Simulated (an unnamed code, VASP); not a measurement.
# One calculation of MgO, two programs

```
Mg O
1.0
     5.52307    0.00000    0.00000
     0.00000    5.52307    0.00000
     0.00000    0.00000    5.52307
Mg O
6 6
Cartesian
  1.3808 0.0007 2.7615
  0.0000 2.7608 1.3808
  2.7615 4.1423 0.0000
  4.1423 0.0007 2.7615
  0.0000 2.7608 4.1423
  2.7615 1.3808 0.0000
  1.3808 2.8415 0.0000
  2.7615 -0.0800 1.3808
  0.0000 4.1423 2.7615
  4.1423 2.8415 0.0000
  2.7615 -0.0800 4.1423
  0.0000 1.3808 2.7615
```

Change from the starting cell: mode 14 frozen in at -0.029 Å and mode 24 at +0.058 Å (largest displacements).

Alike in both runs: task single point; functional LDA; k mesh 4 × 4 × 4; occupations gaussian, width 0.05 eV; no spin polarisation.

```csv
,VASP,unnamed code
version,VASP 6.6.1,unnamed code
potentials or method,"VASP PAW LDA potentials, release 64 (Mg, O), cutoff 520 eV","scalar-relativistic, plane waves, PAW"
valence electrons in the cell,48,96
```

The unnamed code gave:

- gap on the k mesh at the Fermi level (eV): 2.83
- least direct gap on the mesh (eV): 2.83
- pressure (GPa): 0.2
- traceless stress, the component that is largest in VASP (GPa): -0.10
- rms of the force components (eV/Å): 0.378

Estimate VASP's values.

gap on the k mesh at the Fermi level (eV): 2.82; least direct gap on the mesh (eV): 2.82; pressure (GPa): -0.5; traceless stress, the component that is largest in VASP (GPa): -0.09; rms of the force components (eV/Å): 0.387.

LDA's correlation is that of Perdew and Zunger in VASP and of Perdew and Wang (1992) in the unnamed code. Atom by atom the forces differ by 0.009 eV/Å (rms over components). VASP's potentials hold 48 valence electrons a cell and the unnamed code's 96, so a difference there can come from the potentials and not from the codes.

How long it took:

- unnamed code: 6.6 s of wall time on 4 threads of an Arm Neoverse V1, started by `dft run input.yaml --threads 4 --pin off --max-ram 8192MiB --backend cpu --events-out ev --progress --plain --runs-dir out`.

Each run was timed once on a host shared with other jobs, which can slow it. A run may also have computed things that aren't shown. The unnamed code was a development build.
